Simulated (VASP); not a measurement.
# B3N4 in VASP: a series of runs, part 2 of 2

VASP 6.6.1. The steps go on from the part before.

**4. Single point, PBE+D3(BJ)**

INCAR reads:

```
ALGO = Normal
DIPOL = 0.5 0.5 0.315
EDIFF = 1E-6
ENCUT = 520
GGA = PE
IDIPOL = 3
ISIF = 2
ISMEAR = 0
IVDW = 12
LASPH = True
LCHARG = False
LDIPOL = True
LREAL = False
LWAVE = False
NBANDS = 42
NELM = 80
PREC = Accurate
SIGMA = 0.05
```

KPOINTS reads:

```
k-points
0
Gamma
  6 8 1
```

POSCAR reads:

```
B3N4
1.0
    5.0107822389      0.0000000000      0.0000000000
   -1.2526955597      3.3759068817      0.0000000000
    0.0000000000      0.0000000000     23.4409409452
N B
8 6
Direct
    0.0225224603      0.0900898411      0.1706416141
    0.5225224603      0.0900898411      0.1706416141
    0.3069455752      0.2277823008      0.2610541488
    0.8069455752      0.2277823008      0.2610541488
    0.0866484587      0.3466275527      0.3533460338
    0.5866484587      0.3466275527      0.3533460338
    0.5937108248      0.3748772852      0.5264695207
    0.5937108248      0.3748772852      0.5733959646
    0.2842051402      0.1368205610      0.2007528062
    0.7842051402      0.1368205610      0.2007528062
    0.0673540684      0.2694189847      0.2895469474
    0.5673540684      0.2694189847      0.2895469474
    0.3437108248      0.3748772852      0.3814241487
    0.8437108248      0.3748772852      0.3814241487
```

Potentials or basis: VASP PAW PBE potentials, release 64 (N, B).

Command:

```console
$ cat potpaw_PBE.64/N/POTCAR potpaw_PBE.64/B/POTCAR > POTCAR
$ mpirun -np 1 vasp_std > vasp.out
```

OUTCAR:

```text
EDIFF = 1E-6
   ENCUT = 520
   GGA = PE
   ISIF = 2
   ISMEAR = 0
   IVDW = 12
   LASPH = True
   LREAL = False
   NELM = 80
   PREC = Accurate
 IVDW          = 12

 ion  position               nearest neighbor table
   1  0.023  0.090  0.171-   9 1.45  10 1.45
   2  0.523  0.090  0.171-  10 1.45   9 1.45
   3  0.307  0.228  0.261-  12 1.43  11 1.43   9 1.45
   4  0.807  0.228  0.261-  11 1.43  12 1.43  10 1.45
   5  0.087  0.347  0.353-  13 1.42  14 1.42  11 1.52
   6  0.587  0.347  0.353-  14 1.42  13 1.42  12 1.52
   7  0.594  0.375  0.526-   8 1.10
   8  0.594  0.375  0.573-   7 1.10
   9  0.284  0.137  0.201-   3 1.45   1 1.45   2 1.45
  10  0.784  0.137  0.201-   4 1.45   2 1.45   1 1.45
  11  0.067  0.269  0.290-   4 1.43   3 1.43   5 1.52
  12  0.567  0.269  0.290-   3 1.43   4 1.43   6 1.52
  13  0.344  0.375  0.381-   5 1.42   6 1.42
  14  0.844  0.375  0.381-   6 1.42   5 1.42

  Warning from LATTYP: Monoclinic adjustment (A1->A3, A2->A1, A3->A2)!
  LATTYP: Found a simple monoclinic cell.
 ALAT       =     3.6008323259
 B/A-ratio  =     6.5098673928
 C/A-ratio  =     1.3915622238
 COS(beta)  =    -0.3478905559

  Lattice vectors:

 A1 = (  -1.2526955597,   3.3759068817,   0.0000000000)
 A2 = (   0.0000000000,   0.0000000000,  23.4409409452)
 A3 = (   5.0107822389,   0.0000000000,   0.0000000000)

Analysis of symmetry for initial positions (statically):
=====================================================================
 Subroutine PRICEL returns:
 Original cell was already a primitive cell.

 Routine SETGRP: Setting up the symmetry group for a
 simple monoclinic supercell.

 Subroutine GETGRP returns: Found  1 space group operations
 (whereof  1 operations were pure point group operations)
 out of a pool of  4 trial point group operations.

The static configuration has the point symmetry C_1 .

Analysis of symmetry for dynamics (positions and initial velocities):
[... 180 lines left out ...]
 Free energy of the ion-electron system (eV)
  ---------------------------------------------------
  ext. energy  EPLUGINS =         0.00000000
  ---------------------------------------------------
  free energy    TOTEN  =      -109.34596903 eV

  energy without entropy =     -109.33266441  energy(sigma->0) =     -109.33931672

 E-fermi :  -3.2829     XC(G=0):  -4.2922

 val. band max:       -3.2875837040   @ k =   0.3333   0.2500   0.0000
 cond. band min:      -3.2692019896   @ k =   0.0000   0.0000   0.0000
 fundamental gap:      0.0183817144
 Fermi energy:        -3.2829267745

 k-point     1 :       0.0000    0.0000    0.0000
  band No.  band energies     occupation
      1     -26.9752      2.00000
      2     -22.8278      2.00000
      3     -21.2732      2.00000
      4     -20.5808      2.00000
      5     -19.7824      2.00000
      6     -18.0327      2.00000
[... 1045 lines left out ...]
     40       3.9794      0.00000
     41       4.6668      0.00000

 [... further k-points ...]

 [bands above 41 left out]

------------------------ aborting loop because EDIFF is reached ----------------------------------------

 vacuum level on the upper side and lower side of the slab       (xc-potential included)        -1.707         1.693

 Edisp (eV)   -1.42307

 E8    (eV) :    -0.4314

  FORCE on cell =-STRESS in cart. coord.  units (eV):
  Direction    XX          YY          ZZ          XY          YZ          ZX
  --------------------------------------------------------------------------------------
  -------------------------------------------------------------------------------------
  Total      -3.61487    -0.82062     6.06340    -0.00652     0.93471     0.00295
  in kB     -14.60605    -3.31577    24.49944    -0.02635     3.77674     0.01191
  external pressure =        2.19 kB  Pullay stress =        0.00 kB

 VOLUME and BASIS-vectors are now :
 -----------------------------------------------------------------------------
  energy-cutoff  :      520.00
  volume of cell :      396.53
      direct lattice vectors                 reciprocal lattice vectors
     5.010782239  0.000000000  0.000000000     0.199569638  0.074054175  0.000000000
    -1.252695560  3.375906882  0.000000000     0.000000000  0.296216701  0.000000000
     0.000000000  0.000000000 23.440940945     0.000000000  0.000000000  0.042660404

 POSITION                                       TOTAL-FORCE (eV/Angst)
 -----------------------------------------------------------------------------------
      0.00000      0.30413      4.00000         0.001120      0.243055      1.779913
      2.50539      0.30413      4.00000        -0.001573      0.242778      1.773722
      1.25270      0.76897      6.11935        -0.000678      0.429513      2.158036
      3.75809      0.76897      6.11935         0.000008      0.431912      2.158157
     -0.00004      1.17018      8.28276        -0.000227     -0.014203     -0.127857
      2.50535      1.17018      8.28276         0.000592      0.030097      0.219037
      2.50535      1.26555     12.34094         0.000075     -0.005476     -2.127781
      2.50535      1.26555     13.44094        -0.000042      0.002455      2.161259
      1.25270      0.46189      4.70583        -0.001314     -0.679679     -3.946174
      3.75809      0.46189      4.70583         0.001330     -0.678188     -3.948623
     -0.00000      0.90953      6.78725         0.000572     -0.001010     -0.009528
      2.50539      0.90953      6.78725        -0.000464     -0.013826     -0.043946
      1.25265      1.26555      8.94094        -0.185748     -0.009186     -0.022585
      3.75804      1.26555      8.94094         0.186349      0.021759     -0.023629
 -----------------------------------------------------------------------------------
    total drift:                               -0.000077      0.000097      0.001080

  FREE ENERGIE OF THE ION-ELECTRON SYSTEM (eV)
  ---------------------------------------------------
  free  energy   TOTEN  =      -110.7690372476 eV

  energy  without entropy=     -110.7557326192  energy(sigma->0) =     -110.76238493

 vacuum level on the upper side and lower side of the slab         1.735         5.213
```

OSZICAR:

```text
N       E                     dE             d eps       ncg     rms          rms(c)
DAV:   1     0.471052400617E+03    0.47105E+03   -0.24047E+04  2208   0.111E+03
[... 31 lines left out ...]
DAV:  33    -0.109346314432E+03    0.56928E-03   -0.77063E-04  2638   0.102E-01    0.246E-01
DAV:  34    -0.109346068817E+03    0.24561E-03   -0.48093E-04  2760   0.453E-02    0.158E-01
DAV:  35    -0.109345976475E+03    0.92342E-04   -0.22455E-04  2456   0.424E-02    0.820E-02
DAV:  36    -0.109345953021E+03    0.23454E-04   -0.12917E-04  2620   0.317E-02    0.305E-02
DAV:  37    -0.109345963447E+03   -0.10427E-04   -0.59946E-05  2428   0.176E-02    0.145E-02
DAV:  38    -0.109345968472E+03   -0.50246E-05   -0.42410E-06  2276   0.863E-03    0.612E-03
DAV:  39    -0.109345969034E+03   -0.56238E-06   -0.16071E-06  1688   0.348E-03
   1 F= -.11076904E+03 E0= -.11076238E+03  d E =-.133046E-01
```

stdout:

```text
POSCAR found type information on POSCAR N B
 POSCAR found :  2 types and      14 ions
 scaLAPACK will be used
 LDA part: xc-table for (Slater+PW92), standard interpolation
 POSCAR, INCAR and KPOINTS ok, starting setup
 FFT: planning ... GRIDC
 FFT: planning ... GRID_SOFT
 FFT: planning ... GRID
 WAVECAR not read
 entering main loop
```

It took 12 min on 1 thread of Intel Xeon 6975P-C (Granite Rapids), shared host; peak memory 0.69 GiB.

Results:

* Free energy: -110.7690 eV
* Largest force: 4.006 eV/Å
* Band gap on the k mesh: zero (bands 29 and 30 overlap by 0.40 eV)
* Dispersion energy per atom: -0.102 eV

Forces on the atoms (eV/Å):
```
N    0.001  0.243  1.780
N   -0.002  0.243  1.774
N   -0.001  0.430  2.158
N    0.000  0.432  2.158
N    0.000 -0.014 -0.128
N    0.001  0.030  0.219
N    0.000 -0.005 -2.128
N    0.000  0.002  2.161
B   -0.001 -0.680 -3.946
B    0.001 -0.678 -3.949
B    0.001 -0.001 -0.010
B    0.000 -0.014 -0.044
B   -0.186 -0.009 -0.023
B    0.186  0.022 -0.024
```

Caveat: the standard files for N, O and F lose accuracy on very short bonds.

**5. Summary**

| cell | gap on the mesh (eV) | largest force (eV/Å) |
| --- | --- | --- |
| as given, atomic positions A | none | 4.01 |
| as given, atomic positions B | none | 4.03 |
| as given, atomic positions C | none | 4.01 |

Alike in all rows: task single point; level PBE+D3(BJ); potentials or basis VASP PAW PBE potentials, release 64 (N, B); no spin polarisation; k mesh 6 × 8 × 1; cutoff (eV) 520; smearing gaussian 0.05 eV.

Caveats: the standard files for N, O and F lose accuracy on very short bonds.

Total energies depend on the potentials used, so only differences within one code and one set of settings carry meaning.
